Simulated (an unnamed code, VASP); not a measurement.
## C in VASP and in the unnamed code

INCAR

```
PREC = Accurate
ENCUT = 520
EDIFF = 1E-7
ISMEAR = 0
SIGMA = 0.05
LREAL = False
LASPH = True
NELM = 60
ALGO = Normal
ISIF = 2
LWAVE = False
LCHARG = True
GGA = CA
LELF = True
LVHAR = True
NBANDS = 11
```

File KPOINTS:

```
Automatic mesh
0
Gamma
  12 12 12
```

The input POSCAR:

```
C
1.0
    0.0000000000      2.0151851342      1.7966710835
    1.4854541022      0.0000000000      1.7966710835
    1.4854541022      2.0151851342      0.0000000000
C
2
Direct
    0.5000000000      0.5000000000      0.5000000000
    0.7500000000      0.7500000000      0.7500000000
```

Input for the unnamed code:

```yaml
crystal:
  lattice:
    - [0.0, 2.0151851342, 1.7966710835]
    - [1.4854541022, 0.0, 1.7966710835]
    - [1.4854541022, 2.0151851342, 0.0]
  atoms:
    - { symbol: C, position: [0.5, 0.5, 0.5] }
    - { symbol: C, position: [0.75, 0.75, 0.75] }
basis:
  ecutwfc: 520.0
kpoints:
  mp_grid: { grid: [12, 12, 12] }
hamiltonian:
  xc: lda
  pseudopotentials: { kind: paw, paw: { folder: soft_1 } }
scf:
  occupations: { method: gaussian, width: 0.05 }
output:
  forces: true
  stress: true
  eigenvalues: true
```

Change from the starting cell: strain +e along x and -e along y -0.1500, strain +e along z and -e/2 along x and y +0.0175.

Alike in both runs: task single point; functional LDA; k mesh 12 × 12 × 12; occupations gaussian, width 0.05 eV; no spin polarisation.

```csv
,VASP,unnamed code
version,VASP 6.6.1,unnamed code
potentials or method,"VASP PAW LDA potentials, release 64 (C), cutoff 520 eV","scalar-relativistic, plane waves, PAW"
valence electrons in the cell,8,8
```

The unnamed code gave:

| Item | Value |
| --- | --- |
| gap on the k mesh at the Fermi level (eV) | none |
| pressure (GPa) | 12.1 |
| traceless stress, the component that is largest in VASP (GPa) | -142.36 |

Task: Which values does VASP return?

Result: gap on the k mesh at the Fermi level (eV): none; pressure (GPa): 13.8; traceless stress, the component that is largest in VASP (GPa): -142.15.

LDA's correlation is that of Perdew and Zunger in VASP and of Perdew and Wang (1992) in the unnamed code. A gap of «none» marks a metal or a gap that the smearing closes.

Cost of the runs:

|  | VASP | unnamed code |
| --- | --- | --- |
| wall time | not given | 2 s |
| run on | 1 core | 1 thread |
| processor | Intel Xeon 8259CL | Arm Neoverse V2 |
| launch command | `mpirun -np 1 vasp_std > vasp.out` | `dft run input.yaml --threads 1 --pin off --max-ram 2048MiB --backend cpu --events-out ev --progress --plain --runs-dir out` |

Each run was timed once on a shared host, so it is rough. A time includes anything else that the run computed. The unnamed code was a development build. These times show the scale of the cost.
